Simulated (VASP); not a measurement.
Set up this calculation in VASP 6.6.1, as the native input.

```
Task                   : relaxation of cell and atoms
Functional             : PBE
Potentials or basis    : VASP PAW PBE potentials, release 64 (Pt)
Cutoff                 : 500 eV
k mesh                 : 18 × 18 × 18
Occupations            : gaussian, width 0.1 eV
Spin                   : no spin polarisation
Dipole correction      : no
Further INCAR settings : ALGO = Normal; EDIFF = 1e-07; IBRION = 2; EDIFFG = -0.002; NSW = 100; ISIF = 3
```

The structure of Pt lies in POSCAR:

```
Pt
1.0
    0.0000000000      1.9836070085      1.9836070085
    1.9836070085      0.0000000000      1.9836070085
    1.9836070085      1.9836070085      0.0000000000
Pt
1
Direct
    0.0000000000      0.0000000000      0.0000000000
```

One way to write it, as run:

INCAR

```
ALGO = Normal
EDIFF = 1E-7
EDIFFG = -0.002
ENCUT = 500
GGA = PE
GGA_COMPAT = F
IBRION = 2
ISIF = 3
ISMEAR = 0
LASPH = T
LCHARG = F
LREAL = F
LWAVE = F
NELM = 120
NELMIN = 4
NSW = 100
PREC = Accurate
SIGMA = 0.1
```

KPOINTS

```
k-points
0
Gamma
  18 18 18
```

Potentials or basis: VASP PAW PBE potentials, release 64 (Pt).

Launch:

```sh
$ cat potpaw_PBE.64/Pt/POTCAR > POTCAR
$ mpirun -np 1 vasp_std > vasp.out
```

Results of the run:

```
Relaxed volume                        : 15.61 Å³/atom
Relaxed cell                          : a = 2.805 Å, b = 2.805 Å, c = 2.805 Å, α = 60.00°, β = 60.00°, γ = 60.00°
Space group after relaxing (to 0.1 Å) : Fm-3m (No. 225)
Energy gained by relaxing             : 0.0 meV/atom
Ionic steps                           : 3
Pressure after relaxing               : 0.0 GPa
Band gap on the k mesh                : zero (bands 5 and 6 overlap by 2.10 eV)
```

Caveat: spin-orbit coupling is left out, which moves the levels of the heavy elements.

Run time: 32 s on 1 thread of Intel Xeon 8481C, on a shared host, peak memory 0.15 GiB.
